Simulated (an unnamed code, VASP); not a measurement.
MgW: VASP beside the unnamed code

INCAR

```
  PREC = Accurate
  ENCUT = 600
  EDIFF = 1E-6
  ISMEAR = 0
  SIGMA = 0.2
  LREAL = F
  LASPH = T
  NELM = 100
  ALGO = Normal
  ISIF = 3
  LWAVE = F
  LCHARG = F
  GGA = PE
  IBRION = 2
  NSW = 36
  EDIFFG = -0.08
```

The input KPOINTS:

```
Automatic mesh
0
Gamma
  6 6 5
```

File POSCAR:

```
MgW
1.0
    2.9947914800      0.0000000000      0.0000000000
    0.0000000000      2.9947914800      0.0000000000
    0.0000000000      0.0000000000      3.6246727000
Mg W
1 1
Direct
    0.0000000000      0.0000000000      0.0000000000
    0.5000000000      0.5000000000      0.5000000000
```

Input for the unnamed code:

```yaml
crystal:
  lattice:
    - [2.99479148, 0.0, 0.0]
    - [0.0, 2.99479148, 0.0]
    - [0.0, 0.0, 3.6246727]
  atoms:
    - { symbol: Mg, position: [0.0, 0.0, 0.0] }
    - { symbol: W, position: [0.5, 0.5, 0.5] }
basis:
  ecutwfc: 420
kpoints:
  mp_grid: { grid: [6, 6, 5] }
hamiltonian:
  xc: pbe
scf:
  occupations: { method: gaussian, width: 0.2 }
  lower_state_search: "off"
output:
  forces: true
  stress: true
  eigenvalues: true
relax:
  adjacent_minimum: "off"
  f_tol: 0.08
  max_steps: 16
  cell: { stress_tol: 0.8 }
```

Change from the starting cell: species swapped into the TlSn type (P4/mmm, No. 123).

Alike in both runs: task relaxation of cell and atoms; functional PBE; k mesh 6 × 6 × 5; occupations gaussian, width 0.2 eV; no spin polarisation.

|  | VASP | unnamed code |
| --- | --- | --- |
| version | VASP 6.6.1 | unnamed code |
| potentials or method | VASP PAW PBE potentials, release 64 (Mg, W_sv) | scalar-relativistic, plane waves, PAW |
| plane-wave cutoff (eV) | 600 | 420 |
| valence electrons in the cell | 16 | 24 |

```tsv
	VASP	unnamed code	unnamed code less VASP
gap on the k mesh at the Fermi level, each at its own relaxed structure (eV)	none	none	-
relaxed volume (Å³/atom)	17.07	17.06	-0.006
relaxed length of the cell vector where the two differ most in proportion (Å)	4.659	4.645	-0.0142
```

A gap of «none» marks a metal or a gap that the smearing closes. VASP's potentials hold 16 valence electrons a cell and the unnamed code's 24, so a difference there can come from the potentials and not from the codes.

Neither program's run includes spin-orbit coupling.

Run times:

- unnamed code: 8.7 s of wall time on 1 thread of an Intel Xeon Platinum 8488C (Sapphire Rapids), started by `dft run input.yaml --threads 1 --pin off --max-ram 2560MiB --backend cpu --events-out ev --progress --plain --runs-dir out`.

Each run was timed once on a shared host, so it is rough. The unnamed code's time covers its whole relaxation, of 10 steps. The unnamed code was a development build. These times show the scale of the cost.
